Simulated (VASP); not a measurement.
Wanted: the native input for a VASP 6.6.1 run.

```
Task                   : single point
Functional             : PBE
Potentials or basis    : VASP PAW PBE potentials, release 64 (In_d)
Cutoff                 : 520 eV
k mesh                 : 19 × 19 × 19
Occupations            : methfessel-paxton, width 0.05 eV
Spin                   : no spin polarisation
Dipole correction      : no
Further INCAR settings : ALGO = Normal; EDIFF = 1e-06; NBANDS = 12
```

The structure of In lies in POSCAR:

```
In
1.0
    0.0000000000      2.3956139014      2.3956139014
    2.3956139014      0.0000000000      2.3956139014
    2.3956139014      2.3956139014      0.0000000000
In
1
Direct
    0.0000000000      0.0000000000      0.0000000000
```

One way to write it, as run:

INCAR

```
SYSTEM = In
  PREC = Accurate
  ENCUT = 520
  EDIFF = 1E-6
  ISMEAR = 1
  SIGMA = 0.05
  LREAL = .False.
  LASPH = .True.
  NELM = 80
  ALGO = Normal
  ISIF = 2
  LWAVE = .False.
  LCHARG = .False.
  GGA = PE
  NBANDS = 12
```

KPOINTS

```
Automatic mesh
0
Gamma
  19 19 19
  0 0 0
```

Potentials or basis: VASP PAW PBE potentials, release 64 (In_d).

The run is started by

```sh
$ cat potpaw_PBE.64/In_d/POTCAR > POTCAR
$ mpirun -np 1 vasp_std > vasp.out
```

Results of the run:

- Pressure: -0.1 GPa

It took 42 s on 1 thread of AMD EPYC 7R13 Processor (Zen 3) (shared host), peak memory 0.17 GiB.
